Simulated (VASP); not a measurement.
Ga7FeAs8, 16 atoms in the cell. Symmetry: F-43m, No. 216, cubic system. Conventional cell: a = 11.307 Å, b = 11.307 Å, c = 11.307 Å, α = 90.00°, β = 90.00°, γ = 90.00°. Within 3.2 Å of Fe (site symmetry -43m) lie 4 As at 2.43 Å. Ga (site symmetry 2mm) has 4 As at 2.45 Å within 3.2 Å. Within 3.2 Å of Ga (site symmetry -43m) lie 4 As at 2.45 Å. As (site symmetry 3m) has 1 Fe at 2.43 Å and 3 Ga at 2.45 Å within 3.2 Å. As (site symmetry 3m) has 4 Ga at 2.45 Å within 3.2 Å. 

* Program: VASP 6.6.1
* Task: single point
* Functional: PBEsol
* Potentials or basis: VASP PAW PBE potentials, release 64 (Fe, Ga_d, As)
* Cutoff: 520 eV
* k mesh: 3 × 3 × 3
* Occupations: gaussian, width 0.05 eV
* Spin: collinear spin, ferromagnetic start
* Starting moments: [3.83, 0.02, 0.02, 0.02, 0.02, 0.02, 0.02, 0.0, 0.07, 0.07, 0.07, 0.0, 0.07, 0.0, 0.0, 0.0] μB
* Hubbard terms: Fe d U = 4.0 eV
* Dipole correction: no
* Further INCAR settings: LREAL = Auto; ALGO = Normal; EDIFF = 1e-06; NBANDS = 88

Potentials or basis: VASP PAW PBE potentials, release 64 (Fe, Ga_d, As).

Command:

```bash
$ cat potpaw_PBE.64/Fe/POTCAR potpaw_PBE.64/Ga_d/POTCAR potpaw_PBE.64/As/POTCAR > POTCAR
$ mpirun -np 1 vasp_std > vasp.out
```

Hardware: 1 thread of Intel Xeon 8259CL, with other jobs on the host.

How long does it take, and how much memory?

It took 19 min on 1 thread of Intel Xeon 8259CL (shared host), peak memory 0.74 GiB. Counts: scf iterations 21, k points 4.
